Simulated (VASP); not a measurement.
# LiMg8 in VASP: further runs

The runs below take LiMg8 through relaxation of the atoms, with LDA.

All numbers are computed with VASP 6.6.1; they aren't measurements. Logs are shortened: lines on timing, memory, paths and dates and some standing lists are left out, and cuts for length are marked.

## 1. The cell of the first run

The cell holds a slab with vacuum, 9 atoms: a = 6.293 Å, b = 5.039 Å, c = 19.085 Å, α = 90.00°, β = 90.00°, γ = 90.00°.

## 2. Relaxation of the atoms, LDA

Contents of INCAR:

```
PREC = Accurate ; ENCUT = 520
EDIFF = 1E-6 ; ISMEAR = 0
SIGMA = 0.1 ; LREAL = False
LASPH = True ; NELM = 80
ALGO = Normal ; ISIF = 2
LWAVE = False ; LCHARG = False
LDIPOL = True ; IDIPOL = 3
DIPOL = 0.5 0.5 0.328 ; IBRION = 2
NSW = 36 ; EDIFFG = -0.025
```

Contents of KPOINTS:

```
regular mesh
0
Gamma
  4 5 1
```

Contents of POSCAR:

```
LiMg8
1.0
    6.2932257366      0.0000000000      0.0000000000
    0.0000000000      5.0388886594      0.0000000000
    0.0000000000      0.0000000000     19.0846137325
Mg Li
8 1
Selective dynamics
Direct
    0.0000000000      0.7500000000      0.2095929242  F F F
    0.5000000000      0.7500000000      0.2095929242  F F F
    0.2500000000      0.2500000000      0.2571887995  F F F
    0.7500000000      0.2500000000      0.2571887995  F F F
    0.2500000000      0.7500000000      0.3565915112  F F F
    0.7500000000      0.7500000000      0.3565915112  F F F
    0.0000000000      0.2500000000      0.3974203428  F F F
    0.5000000000      0.2500000000      0.3974203428  F F F
    0.1250000000      0.5000000000      0.5070250802  F F T
```

Potentials or basis: VASP PAW LDA potentials, release 64 (Mg, Li_sv).

On the command line:

```bash
> cat potpaw_LDA.64/Mg/POTCAR potpaw_LDA.64/Li_sv/POTCAR > POTCAR
> mpirun -np 1 vasp_std > vasp.out
```

OUTCAR:

```text
PREC = Accurate
   ENCUT = 520
   EDIFF = 1E-6
   ISMEAR = 0
   LREAL = False
   LASPH = True
   NELM = 80
   ISIF = 2
   IBRION = 2
   NSW = 36
   EDIFFG = -0.025

 ion  position               nearest neighbor table
   1  0.000  0.750  0.210-   3 3.11   4 3.11   3 3.11   4 3.11   2 3.15   2 3.15   6 3.22   5 3.22

   2  0.500  0.750  0.210-   3 3.11   4 3.11   3 3.11   4 3.11   1 3.15   1 3.15   6 3.22   5 3.22

   3  0.250  0.250  0.257-   7 3.10   8 3.10   1 3.11   2 3.11   1 3.11   2 3.11   4 3.15   4 3.15
                             5 3.15   5 3.15
   4  0.750  0.250  0.257-   7 3.10   8 3.10   1 3.11   2 3.11   1 3.11   2 3.11   3 3.15   3 3.15
                             6 3.15   6 3.15
   5  0.250  0.750  0.357-   7 3.07   8 3.07   7 3.07   8 3.07   6 3.15   6 3.15   3 3.15   3 3.15
                             1 3.22   2 3.22
   6  0.750  0.750  0.357-   7 3.07   8 3.07   7 3.07   8 3.07   5 3.15   5 3.15   4 3.15   4 3.15
                             1 3.22   2 3.22
   7  0.000  0.250  0.397-   9 2.57   6 3.07   5 3.07   5 3.07   6 3.07   4 3.10   3 3.10   8 3.15
                             8 3.15
   8  0.500  0.250  0.397-   5 3.07   6 3.07   5 3.07   6 3.07   3 3.10   4 3.10   7 3.15   7 3.15

   9  0.125  0.500  0.507-   7 2.57

  LATTYP: Found a simple orthorhombic cell.
 ALAT       =     5.0388886594
 B/A-ratio  =     1.2489312946
 C/A-ratio  =     3.7874648603

  Lattice vectors:

 A1 = (   0.0000000000,  -5.0388886594,   0.0000000000)
 A2 = (   6.2932257366,   0.0000000000,   0.0000000000)
 A3 = (   0.0000000000,   0.0000000000,  19.0846137325)

Analysis of symmetry for initial positions (statically):
=====================================================================
 Subroutine PRICEL returns:
 Original cell was already a primitive cell.

 Routine SETGRP: Setting up the symmetry group for a
 simple orthorhombic supercell.

 Subroutine GETGRP returns: Found  1 space group operations
 (whereof  1 operations were pure point group operations)
 out of a pool of  8 trial point group operations.

The static configuration has the point symmetry C_1 .

Analysis of symmetry for dynamics (positions and initial velocities):
=====================================================================
 Subroutine PRICEL returns:
 Original cell was already a primitive cell.

 Routine SETGRP: Setting up the symmetry group for a
 simple orthorhombic supercell.

 Subroutine GETGRP returns: Found  1 space group operations
 (whereof  1 operations were pure point group operations)
 out of a pool of  8 trial point group operations.

The dynamic configuration has the point symmetry C_1 .

Analysis of constrained symmetry for selective dynamics:
=====================================================================
 Subroutine PRICEL returns:
 Original cell was already a primitive cell.

 Routine SETGRP: Setting up the symmetry group for a
 simple orthorhombic supercell.

 Subroutine GETGRP returns: Found  1 space group operations
 (whereof  1 operations were pure point group operations)
 out of a pool of  8 trial point group operations.

The constrained configuration has the point symmetry C_1 .

 Subroutine INISYM returns: Found  1 space group operations
 (whereof  1 operations are pure point group operations),
 and found     1 'primitive' translations

----------------------------------------------------------------------------------------

                                     Primitive cell

  volume of cell :     605.1896

  direct lattice vectors                    reciprocal lattice vectors
     6.293225737  0.000000000  0.000000000     0.158901022  0.000000000  0.000000000
     0.000000000  5.038888659  0.000000000     0.000000000  0.198456459  0.000000000
     0.000000000  0.000000000 19.084613732     0.000000000  0.000000000  0.052398231

  length of vectors
     6.293225737  5.038888659 19.084613732     0.158901022  0.198456459  0.052398231

[... 48 lines left out ...]

 Following reciprocal coordinates:
            Coordinates               Weight
  0.000000  0.000000  0.000000      1.000000
  0.250000  0.000000  0.000000      2.000000
  0.500000  0.000000  0.000000      1.000000
  0.000000  0.200000  0.000000      2.000000
  0.250000  0.200000  0.000000      2.000000
 -0.250000  0.200000  0.000000      2.000000
  0.500000  0.200000  0.000000      2.000000
  0.000000  0.400000  0.000000      2.000000
  0.250000  0.400000  0.000000      2.000000
 -0.250000  0.400000  0.000000      2.000000
  0.500000  0.400000  0.000000      2.000000
   k-points           NKPTS =     11   k-points in BZ     NKDIM =     11   number of bands    NBANDS=     14
   number of dos      NEDOS =    301   number of ions     NIONS =      9
   total plane-waves  NPLWV = 276480
   dimension x,y,z NGX =    48 NGY =   40 NGZ =  144
   dimension x,y,z NGXF=    96 NGYF=   80 NGZF=  288
   ions per type =               8   1
   NGX,Y,Z   is equivalent  to a cutoff of  12.68, 13.20, 12.54 a.u.
   NGXF,Y,Z  is equivalent  to a cutoff of  25.36, 26.39, 25.09 a.u.
 SYSTEM =  unknown system
   PREC   = accura    normal or accurate (medium, high low for compatibility)
   ISTART =      0    job   : 0-new  1-cont  2-samecut
   ICHARG =      2    charge: 1-file 2-atom 10-const
   ISPIN  =      1    spin polarized calculation?
   LNONCOLLINEAR =      F non collinear calculations
   LSORBIT =      F    spin-orbit coupling
   LASPH  =      T    aspherical Exc in radial PAW
   ENCUT  =  520.0 eV  38.22 Ry    6.18 a.u.  11.70  9.37 35.48*2*pi/ulx,y,z
   NELM   =     80;   NELMIN=  2; NELMDL= -5     # of ELM steps
   EDIFF  = 0.1E-05   stopping-criterion for ELM
   LREAL  =      F    real-space projection
   EDIFFG = -.3E-01   stopping-criterion for IOM
   NSW    =     36    number of steps for IOM
   IBRION =      2    ionic relax: 0-MD 1-quasi-New 2-CG
   NFREE  =      1    steps in history (QN), initial steepest desc. (CG)
   ISIF   =      2    stress and relaxation
   ISYM   =      2    0-nonsym 1-usesym 2-fastsym
   POTIM  = 0.5000    time-step for ionic-motion
   TEBEG  =    0.0;   TEEND  =   0.0 temperature during run
   PSTRESS=    0.0 pullay stress
   NELECT =      19.0000    total number of electrons
   NUPDOWN=      -1.0000    fix difference up-down
   EMIN   =  10.00;   EMAX   =-10.00  energy-range for DOS
   EFERMI =   0.00;   METHOD = LEGACY
   ISMEAR =     0;   SIGMA  =   0.10  broadening in eV -4-tet -1-fermi 0-gaus
   EFERMI_NEDOS =   21; number of points for ismear=-14 and -15
   IALGO  =     38    algorithm
   IMIX   =      4    mixing-type and parameters
     AMIX     =   0.40;   BMIX     =  1.00
     AMIX_MAG =   1.60;   BMIX_MAG =  1.00
  volume/ion in A,a.u.               =      67.24       453.78
  Fermi-wavevector in a.u.,A,eV,Ry     =   0.516451  0.975950  3.628964  0.266721
  Thomas-Fermi vector in A             =   1.532387
   LORBIT       =      0    0 simple, 1 ext, 2 COOP (PROOUT), +10 PAW based schemes
   GGA     = CA    functional components
   LHFCALC =     F    Hartree Fock is set to
   AEXX    =    0.0000 exact exchange contribution
   IVDW    =     0    specifies the selected vdW correction
   LEPSILON=     F    determine dielectric tensor
   LRPA    =     F    only Hartree local field effects (RPA)
 conjugate gradient relaxation of ions
 non-spin polarized calculation
 Gauss-broadening in eV      SIGMA  =   0.10
  energy-cutoff  :      520.00
  volume of cell :      605.19
 maximum number of plane-waves:     16352
 NGX is ok and might be reduce to    48

 number of electron      18.9999995 magnetization

 dipolmoment           0.000000      0.000000     -0.257954 electrons x Angstroem

 Free energy of the ion-electron system (eV)
  ---------------------------------------------------
  ext. energy  EPLUGINS =         0.00000000
  ---------------------------------------------------
  free energy    TOTEN  =       -13.32400077 eV

  energy without entropy =      -13.31155354  energy(sigma->0) =      -13.31777716

 E-fermi :  -1.2056     XC(G=0):  -3.8519

 val. band max:       -1.3294728758   @ k =   0.0000   0.0000   0.0000
 cond. band min:      -1.1868330501   @ k =   0.5000   0.0000   0.0000
 fundamental gap:      0.1426398258
 Fermi energy:        -1.2056003261

 k-point     1 :       0.0000    0.0000    0.0000
  band No.  band energies     occupation
      1     -48.7460      2.00000
      2      -7.4552      2.00000
      3      -5.3615      2.00000
      4      -3.8144      2.00000
      5      -3.6894      2.00000
      6      -2.7896      2.00000
      7      -2.0292      2.00000
      8      -1.8678      2.00000
      9      -1.5554      2.00000
     10      -1.3295      1.92020
     11      -0.9002      0.00002
     12      -0.0936      0.00000
     13       0.4105      0.00000
     14       0.5284      0.00000
[... 156 lines left out ...]
      1     -48.7459      2.00000
      2      -5.6174      2.00000
      3      -5.5686      2.00000
      4      -4.5051      2.00000
      5      -4.4509      2.00000
      6      -3.5512      2.00000
      7      -3.3645      2.00000
      8      -2.4937      2.00000
      9      -2.2893      2.00000
     10      -1.1396      0.35047
     11      -0.8068      0.00000
     12      -0.1891      0.00000
     13       0.2079      0.00000
     14       0.5627      0.00000

------------------------ aborting loop because EDIFF is reached ----------------------------------------

 vacuum level on the upper side and lower side of the slab       (xc-potential included)        -0.944         0.532

  FORCE on cell =-STRESS in cart. coord.  units (eV):
  Direction    XX          YY          ZZ          XY          YZ          ZX
  --------------------------------------------------------------------------------------
  -------------------------------------------------------------------------------------
  Total       -2.6318285     -2.4144804     -1.2127778      0.3743615      1.0140911      0.4326027
  in kB       -6.9674960     -6.3920891     -3.2107048      0.9910837      2.6847021      1.1452713
  external PRESSURE =      -5.5234300 kB  Pullay stress =       0.0000000 kB

 VOLUME and BASIS-vectors are now :
 -----------------------------------------------------------------------------
  energy-cutoff  :      520.00
  volume of cell :      605.19
      direct lattice vectors                 reciprocal lattice vectors
     6.293225737  0.000000000  0.000000000     0.158901022  0.000000000  0.000000000
     0.000000000  5.038888659  0.000000000     0.000000000  0.198456459  0.000000000
     0.000000000  0.000000000 19.084613732     0.000000000  0.000000000  0.052398231

 POSITION                                       TOTAL-FORCE (eV/Angst)
 -----------------------------------------------------------------------------------
      0.00000      3.77917      4.00000         0.006328      0.005554      0.257450
      3.14661      3.77917      4.00000        -0.004988      0.008405      0.280741
      1.57331      1.25972      4.90835         0.000647     -0.017858     -0.170129
      4.71992      1.25972      4.90835        -0.004824     -0.009761     -0.133563
      1.57331      3.77917      6.80541         0.014278     -0.034646      0.038430
      4.71992      3.77917      6.80541         0.017476     -0.037005      0.105068
      0.00000      1.25972      7.58461        -0.203966     -0.395110     -0.518331
      3.14661      1.25972      7.58461        -0.040598      0.033757      0.127751
      0.78665      2.51944      9.67638         0.215647      0.446663      0.012582
 -----------------------------------------------------------------------------------
    total drift:                                0.000027      0.000032     -0.000009

  FREE ENERGIE OF THE ION-ELECTRON SYSTEM (eV)
  ---------------------------------------------------
  free  energy   TOTEN  =       -13.3240007707 eV

  energy  without entropy=      -13.3115535446  energy(sigma->0) =      -13.31777716

 reached required accuracy - stopping structural energy minimisation

 vacuum level on the upper side and lower side of the slab         0.786         2.304
```

It took 3.3 min on 1 thread of Intel Xeon 8481C, shared host; peak memory 0.47 GiB.

What came out:

| Quantity | Value |
| --- | --- |
| Free energy | -13.3240 eV |
| Band gap on the k mesh | zero (an odd number of electrons rules out a gap without spin polarisation) |

Final structure:
```
Mg Li
1.0
     6.29323    0.00000    0.00000
     0.00000    5.03889    0.00000
     0.00000    0.00000   19.08461
Mg Li
8 1
Direct
  0.00000 0.75000 0.20959
  0.50000 0.75000 0.20959
  0.25000 0.25000 0.25719
  0.75000 0.25000 0.25719
  0.25000 0.75000 0.35659
  0.75000 0.75000 0.35659
  0.00000 0.25000 0.39742
  0.50000 0.25000 0.39742
  0.12500 0.50000 0.50703
```

Caveat: the cutoff is under 1.25 times the usual one of these potentials, so pressure, stress and relaxed cells hold a basis-set (Pulay) error; the relaxation stopped at its first step, so nothing moved.

## 3. Relaxation of the atoms, LDA

Contents of INCAR:

```
PREC     = Accurate       # precision mode
ENCUT    = 520            # plane-wave cutoff, eV
EDIFF    = 1E-7           # SCF threshold, eV
ISMEAR   = 0              # smearing method
SIGMA    = 0.1            # smearing width, eV
LREAL    = F              # projectors in reciprocal space
LASPH    = T              # aspherical terms in the spheres
NELM     = 100            # most SCF steps
ALGO     = Normal         # electronic algorithm
ISIF     = 2              # what is computed and relaxed
LWAVE    = F              # write WAVECAR
LCHARG   = F              # write CHGCAR
LDIPOL   = T            
IDIPOL   = 3            
DIPOL    = 0.5 0.5 0.329
GGA      = CA             # functional
IBRION   = 2              # ionic algorithm
NSW      = 36             # ionic steps
EDIFFG   = -0.025         # ionic threshold
```

Contents of KPOINTS:

```
Automatic mesh
0
Gamma
  4 5 1
```

Edit POSCAR of step 2 so:

```diff
@@ -17,2 +17,2 @@
     0.5000000000      0.2500000000      0.3974203428  F F F
-    0.1250000000      0.5000000000      0.5070250802  F F T
+    0.1250000000      0.3750000000      0.5237312711  F F T
```

Potentials or basis: VASP PAW LDA potentials, release 64 (Mg, Li_sv).

On the command line:

```bash
> cat potpaw_LDA.64/Mg/POTCAR potpaw_LDA.64/Li_sv/POTCAR > POTCAR
> mpirun -np 1 vasp_std > vasp.out
```

Wall time 4.5 min (1 thread of Intel Xeon 8481C, shared host); peak memory 0.47 GiB.

The run converged. Its results:

* Free energy: -13.1047 eV
* Energy gained by relaxing: 0.1 meV/atom
* Ionic steps: 4
* Band gap on the k mesh: zero (an odd number of electrons rules out a gap without spin polarisation)

Step by step:
```
step  energy change (eV)  largest force on free atoms (eV/Å)  pressure (GPa)
   1              0.0000                              0.0598           -0.57
   2             -0.0002                              0.0544           -0.57
   3             -0.0006                              0.0382           -0.57
   4             -0.0009                              0.0032           -0.56
```

Final structure:
```cif
data_structure
_symmetry_space_group_name_H-M 'P 1'
_symmetry_Int_Tables_number 1
_cell_length_a 6.2932
_cell_length_b 5.0389
_cell_length_c 19.0846
_cell_angle_alpha 90.000
_cell_angle_beta 90.000
_cell_angle_gamma 90.000
_cell_volume 605.19
loop_
_atom_site_label
_atom_site_type_symbol
_atom_site_fract_x
_atom_site_fract_y
_atom_site_fract_z
_atom_site_occupancy
Mg1 Mg 0.00000 0.75000 0.20959 1
Mg2 Mg 0.50000 0.75000 0.20959 1
Mg3 Mg 0.25000 0.25000 0.25719 1
Mg4 Mg 0.75000 0.25000 0.25719 1
Mg5 Mg 0.25000 0.75000 0.35659 1
Mg6 Mg 0.75000 0.75000 0.35659 1
Mg7 Mg 0.00000 0.25000 0.39742 1
Mg8 Mg 0.50000 0.25000 0.39742 1
Li1 Li 0.12500 0.37500 0.52222 1
```

Levels at points of the mesh, in eV from the Fermi level:
| k point | band 8 | band 9 | band 10 | band 11 | band 12 | band 13 |
| --- | --- | --- | --- | --- | --- | --- |
| (0.00, 0.00, 0.00) | -0.64 | -0.32 | -0.10 | 0.10 | 1.12 | 1.36 |
| (0.50, 0.00, 0.00) | 0.03 | 0.06 | 0.67 | 0.75 | 0.78 | 1.30 |

Caveat: the cutoff is under 1.25 times the usual one of these potentials, so pressure, stress and relaxed cells hold a basis-set (Pulay) error.

The gap in the log of VASP goes by the Fermi energy; the results here count the filled bands.